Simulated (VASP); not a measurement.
Runs of VASP 6.6.1 on ScCu. The structure is that of space group Pm-3m (No. 221), or close to it. The cells are those of the table. 

```tsv
task	cell	gap on the mesh (eV)	pressure (GPa)
electric field gradients	a = 3.191, b = 3.191, c = 3.256 Å, 2 atoms	none	-3.8
single point	a = 3.223, b = 3.223, c = 3.256 Å, 2 atoms	none	(a)
electric field gradients	a = 3.256, b = 3.256, c = 3.223 Å, 2 atoms	none	-6.4
single point	a = 3.289, b = 3.289, c = 3.256 Å, 2 atoms	none	-8.4
electric field gradients	a = 3.256, b = 3.256, c = 3.321 Å, 2 atoms	none	-8.6
electric field gradients	a = 3.289, b = 3.289, c = 3.256 Å, 2 atoms	none	-8.6
```

Alike in all rows: level LDA; potentials or basis VASP PAW LDA potentials, release 64 (Sc_sv, Cu); no spin polarisation; k mesh 11 × 11 × 11; cutoff (eV) 520; smearing fermi-dirac 0.05 eV.

Task: Estimate the missing entries.

Result: (a) -5.4.

Caveats: the cell stands under tension.

A gap of «none» marks levels without a gap at the run's occupations.

Run times: 6 timed runs behind this (inputs of 2 atoms) took 43 to 99 s of wall time each (median 57 s), on one MPI rank of Intel Xeon 8481C or virtual AMD Turin. Launch command: `mpirun -np 1 vasp_std > vasp.out`. The hosts were shared with other jobs.
